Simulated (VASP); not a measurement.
Input of a VASP 6.6.1 run:

INCAR

```
SYSTEM = MgS
ALGO = Normal ; EDIFF = 1E-6
ENCUT = 600 ; GGA = PS
GGA_COMPAT = .False. ; ISIF = 2
ISMEAR = 0 ; LASPH = .True.
LCHARG = .False. ; LREAL = .False.
LWAVE = .False. ; NBANDS = 16
NELM = 120 ; PREC = Accurate
SIGMA = 0.02
```

File KPOINTS:

```
k-points
0
Gamma
  6 4 6
  0 0 0
```

File POSCAR:

```
MgS
1.0
    4.1570170645      0.0000000000      0.0000000000
    0.0000000000      5.8789099698      0.0000000000
    0.0000000000      0.0000000000      3.8721196240
Mg S
2 2
Direct
    0.0000000000      0.0000000000      0.0000000000
    0.5000000000      0.5000000000      0.4999970000
    0.5000000000      0.2500000000      0.0000000000
    0.0000000000      0.7500000000      0.4999970000
```

Potentials or basis: VASP PAW PBE potentials, release 64 (Mg, S).

The run is started by

```sh
$ cat potpaw_PBE.64/Mg/POTCAR potpaw_PBE.64/S/POTCAR > POTCAR
$ mpirun -np 1 vasp_std > vasp.out
```

(1) Predict the largest force.

(2) What does it give for the band gap on the k mesh?

(3) Predict the pressure.

Answers

(1) 0.338 eV/Å.

(2) 2.88 eV.

(3) -2.3 GPa.

Caveat: the stress differs along the axes, from -5 to 1 GPa; the PAW data sets were made with another functional, which shifts forces and pressure a little.

The PBEsol single point behind this (4 atoms in its input) took 52 s of wall time on one MPI rank of Intel Xeon 8481C. The host was shared with other jobs, which can slow a run.
